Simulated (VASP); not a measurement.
# Mo3F in VASP: a series of runs, part 2 of 2

VASP 6.6.1. Earlier steps stand in the parts before.

### Step 3. Single point, PBE, collinear spin

The input, INCAR:

```
  PREC = Accurate
  ENCUT = 520
  EDIFF = 1E-6
  ISMEAR = 0
  SIGMA = 0.1
  LREAL = False
  LASPH = True
  NELM = 150
  ALGO = Normal
  ISIF = 2
  LWAVE = False
  LCHARG = False
  ISPIN = 2
  MAGMOM = 0 0 0 1
  LORBIT = 11
  LMAXMIX = 4
  LDIPOL = True
  IDIPOL = 3
  DIPOL = 0.5 0.5 0.341
  GGA = PE
  NBANDS = 36
```

The input, KPOINTS:

```
regular mesh
0
Gamma
  10 10 1
```

The input, POSCAR:

```
Mo3F
1.0
    2.7370203482      0.0000000000      0.0000000000
   -0.9123401161      2.5804875313      0.0000000000
    0.0000000000      0.0000000000     21.3082144315
Mo F
3 1
Direct
    0.5000000000      0.5000000000      0.1877210319
    0.0000000000      0.0000000000      0.2888163121
    0.5000000000      0.5000000000      0.3899066465
    0.5000000000      0.5000000000      0.4964383321
```

Potentials or basis: VASP PAW PBE potentials, release 64 (Mo_sv, F).

Run with:

```console
$ cat potpaw_PBE.64/Mo_sv/POTCAR potpaw_PBE.64/F/POTCAR > POTCAR
$ mpirun -np 1 vasp_std > vasp.out
```

OUTCAR:

```text
PREC = Accurate
   ENCUT = 520
   EDIFF = 1E-6
   ISMEAR = 0
   LREAL = False
   LASPH = True
   NELM = 150
   ISIF = 2
   ISPIN = 2
   LORBIT = 11
   GGA = PE

 ion  position               nearest neighbor table
   1  0.500  0.500  0.188-   2 2.67   2 2.67   2 3.10   2 3.10
   2  0.000  0.000  0.289-   3 2.67   3 2.67   1 2.67   1 2.67   3 3.10   3 3.10   1 3.10   1 3.10

   3  0.500  0.500  0.390-   4 2.27   2 2.67   2 2.67   2 3.10   2 3.10
   4  0.500  0.500  0.496-   3 2.27

  LATTYP: Found a base centered orthorhombic cell.
 ALAT       =     3.1604388696
 B/A-ratio  =     1.4142135624
 C/A-ratio  =     6.7421694614

  Lattice vectors:

 A1 = (   2.7370203482,   0.0000000000,   0.0000000000)
 A2 = (  -0.9123401161,   2.5804875313,   0.0000000000)
 A3 = (   0.0000000000,   0.0000000000,  21.3082144315)

Analysis of symmetry for initial positions (statically):
=====================================================================
 Subroutine PRICEL returns:
 Original cell was already a primitive cell.

 Routine SETGRP: Setting up the symmetry group for a
 base centered orthorhombic supercell.

 Subroutine GETGRP returns: Found  4 space group operations
 (whereof  4 operations were pure point group operations)
 out of a pool of  8 trial point group operations.

The static configuration has the point symmetry C_2v.

Analysis of symmetry for dynamics (positions and initial velocities):
=====================================================================
 Subroutine PRICEL returns:
 Original cell was already a primitive cell.

 Routine SETGRP: Setting up the symmetry group for a
 base centered orthorhombic supercell.

 Subroutine GETGRP returns: Found  4 space group operations
 (whereof  4 operations were pure point group operations)
 out of a pool of  8 trial point group operations.

The dynamic configuration has the point symmetry C_2v.

Analysis of structural, dynamic, and magnetic symmetry:
=====================================================================
 Subroutine PRICEL returns:
 Original cell was already a primitive cell.

 Routine SETGRP: Setting up the symmetry group for a
 base centered orthorhombic supercell.

 Subroutine GETGRP returns: Found  4 space group operations
 (whereof  4 operations were pure point group operations)
 out of a pool of  8 trial point group operations.

The overall configuration has the point symmetry C_2v.

 Subroutine INISYM returns: Found  4 space group operations
 (whereof  4 operations are pure point group operations),
 and found     1 'primitive' translations

----------------------------------------------------------------------------------------

                                     Primitive cell

  volume of cell :     150.4967

  direct lattice vectors                    reciprocal lattice vectors
     2.737020348  0.000000000  0.000000000     0.365360820  0.129174557  0.000000000
    -0.912340116  2.580487531  0.000000000     0.000000000  0.387523671  0.000000000
     0.000000000  0.000000000 21.308214432     0.000000000  0.000000000  0.046930258

  length of vectors
[... 89 lines left out ...]
   NSW    =      0    number of steps for IOM
   IBRION =     -1    ionic relax: 0-MD 1-quasi-New 2-CG
   NFREE  =      0    steps in history (QN), initial steepest desc. (CG)
   ISIF   =      2    stress and relaxation
   ISYM   =      2    0-nonsym 1-usesym 2-fastsym
   POTIM  = 0.5000    time-step for ionic-motion
   TEBEG  =    0.0;   TEEND  =   0.0 temperature during run
   PSTRESS=    0.0 pullay stress
   NELECT =      49.0000    total number of electrons
   NUPDOWN=      -1.0000    fix difference up-down
   EMIN   =  10.00;   EMAX   =-10.00  energy-range for DOS
   EFERMI =   0.00;   METHOD = LEGACY
   ISMEAR =     0;   SIGMA  =   0.10  broadening in eV -4-tet -1-fermi 0-gaus
   EFERMI_NEDOS =   21; number of points for ismear=-14 and -15
   IALGO  =     38    algorithm
   IMIX   =      4    mixing-type and parameters
     AMIX     =   0.40;   BMIX     =  1.00
     AMIX_MAG =   1.60;   BMIX_MAG =  1.00
  volume/ion in A,a.u.               =      37.62       253.90
  Fermi-wavevector in a.u.,A,eV,Ry     =   1.126241  2.128286 17.257878  1.268418
  Thomas-Fermi vector in A             =   2.262922
   LORBIT       =     11    0 simple, 1 ext, 2 COOP (PROOUT), +10 PAW based schemes
   GGA     = PE    functional components
   LHFCALC =     F    Hartree Fock is set to
   AEXX    =    0.0000 exact exchange contribution
   IVDW    =     0    specifies the selected vdW correction
   LEPSILON=     F    determine dielectric tensor
   LRPA    =     F    only Hartree local field effects (RPA)
 spin polarized calculation
 Gauss-broadening in eV      SIGMA  =   0.10
  energy-cutoff  :      520.00
  volume of cell :      150.50
 maximum number of plane-waves:      4094
   NGX = 11   NGY = 11   NGZ = 79

 dipolmoment           0.000000      0.000000     -0.039551 electrons x Angstroem

 number of electron      48.9999996 magnetization      -0.0000435

 number of electron      48.9999996 magnetization       0.0000837

 dipolmoment           0.000000      0.000000      0.222334 electrons x Angstroem

 Free energy of the ion-electron system (eV)
  ---------------------------------------------------
  ext. energy  EPLUGINS =         0.00000000
  ---------------------------------------------------
  free energy    TOTEN  =       -34.17333975 eV

  energy without entropy =      -34.15562737  energy(sigma->0) =      -34.16448356

 E-fermi :  -0.9063     XC(G=0):  -5.6942

 val. band max:       -0.9116774348   @ k =  -0.4000   0.4000   0.0000
 cond. band min:      -0.8968126767   @ k =   0.4000   0.2000   0.0000
 fundamental gap:      0.0148647580
 Fermi energy:        -0.9063333091

 spin component 1

 k-point     1 :       0.0000    0.0000    0.0000
  band No.  band energies     occupation
      1     -62.1839      1.00000
      2     -62.0281      1.00000
      3     -61.8607      1.00000
      4     -36.7078      1.00000
      5     -36.1412      1.00000
      6     -35.8597      1.00000
[... 925 lines left out ...]
     35       7.9851      0.00000
     36       9.6456      0.00000

 [... further k-points ...]

 spin component 2

 k-point     1 :       0.0000    0.0000    0.0000
  band No.  band energies     occupation
      1     -62.1839      1.00000
      2     -62.0281      1.00000
      3     -61.8607      1.00000
      4     -36.7078      1.00000
      5     -36.1412      1.00000
      6     -35.8596      1.00000
[... 925 lines left out ...]
     35       7.9848      0.00000
     36       9.6417      0.00000

 [... further k-points ...]

------------------------ aborting loop because EDIFF is reached ----------------------------------------

 vacuum level on the upper side and lower side of the slab       (xc-potential included)         2.621        -2.962

  FORCE on cell =-STRESS in cart. coord.  units (eV):
  Direction    XX          YY          ZZ          XY          YZ          ZX
  --------------------------------------------------------------------------------------
  -------------------------------------------------------------------------------------
  Total       -0.8616079     -0.5658383     -8.6627799      0.4182814      0.0000000      0.0000000
  in kB       -9.1726198     -6.0238767    -92.2233755      4.4529953      0.0000000      0.0000000
  external PRESSURE =     -35.8066240 kB  Pullay stress =       0.0000000 kB

 VOLUME and BASIS-vectors are now :
 -----------------------------------------------------------------------------
  energy-cutoff  :      520.00
  volume of cell :      150.50
      direct lattice vectors                 reciprocal lattice vectors
     2.737020348  0.000000000  0.000000000     0.365360820  0.129174557  0.000000000
    -0.912340116  2.580487531  0.000000000     0.000000000  0.387523671  0.000000000
     0.000000000  0.000000000 21.308214432     0.000000000  0.000000000  0.046930258

 POSITION                                       TOTAL-FORCE (eV/Angst)
 -----------------------------------------------------------------------------------
      0.91234      1.29024      4.00000         0.000000      0.000000      0.086808
      0.00000      0.00000      6.15416         0.000000      0.000000     -0.567972
      0.91234      1.29024      8.30821        -0.000000      0.000000      4.656211
      0.91234      1.29024     10.57821         0.000000      0.000000     -4.175046
 -----------------------------------------------------------------------------------
    total drift:                                0.000000      0.000000     -0.000691

  FREE ENERGIE OF THE ION-ELECTRON SYSTEM (eV)
  ---------------------------------------------------
  free  energy   TOTEN  =       -34.1733397451 eV

  energy  without entropy=      -34.1556273740  energy(sigma->0) =      -34.16448356

 vacuum level on the upper side and lower side of the slab         9.199         3.455

 total charge

# of ion       s       p       d       tot
------------------------------------------
    1        2.374   6.130   3.909  12.413
    2        2.387   6.215   3.953  12.554
    3        2.351   6.143   3.833  12.327
    4        1.753   4.152   0.000   5.905
--------------------------------------------------
tot          8.865  22.639  11.695  43.199

 magnetization (x)

# of ion       s       p       d       tot
------------------------------------------
    1       -0.000  -0.000  -0.000  -0.000
    2       -0.000   0.000  -0.000  -0.000
    3        0.000   0.000   0.000   0.000
    4        0.000   0.000   0.000   0.000
--------------------------------------------------
tot         -0.000   0.000  -0.000   0.000
```

Run time: 22 min. Hardware: 1 thread of Intel Xeon 8481C, shared host; peak memory 0.44 GiB.

Results:

```
Free energy                                           : -34.1733 eV
Largest force                                         : 4.656 eV/Å
Net moment                                            : 0.00 μB per cell
Valence electrons inside the program's atomic spheres : Mo 12.41, 12.55, 12.33; F 5.91
```

Forces on the atoms (eV/Å):
```
Mo   0.000  0.000  0.087
Mo   0.000  0.000 -0.568
Mo   0.000  0.000  4.656
F    0.000  0.000 -4.175
```

Levels at points of the mesh, in eV from the Fermi level:
Spin up:
| k point | band 23 | band 24 | band 25 | band 26 | band 27 | band 28 |
| --- | --- | --- | --- | --- | --- | --- |
| (0.00, 0.00, 0.00) | -0.69 | -0.41 | -0.31 | 0.83 | 1.28 | 1.40 |
| (0.50, 0.00, 0.00) | -0.51 | 0.61 | 1.39 | 1.62 | 1.76 | 2.14 |
| (0.50, 0.50, 0.00) | -0.08 | 0.60 | 1.07 | 1.64 | 2.95 | 3.30 |
Spin down:
```
           k point  band 22  band 23  band 24  band 25  band 26  band 27  band 28  band 29
(0.00, 0.00, 0.00)    -0.96    -0.69    -0.41    -0.31     0.83     1.28     1.40     1.50
(0.50, 0.00, 0.00)    -0.52    -0.51     0.61     1.39     1.62     1.76     2.14     2.44
(0.50, 0.50, 0.00)    -1.29    -0.08     0.60     1.07     1.64     2.95     3.30     3.35
```
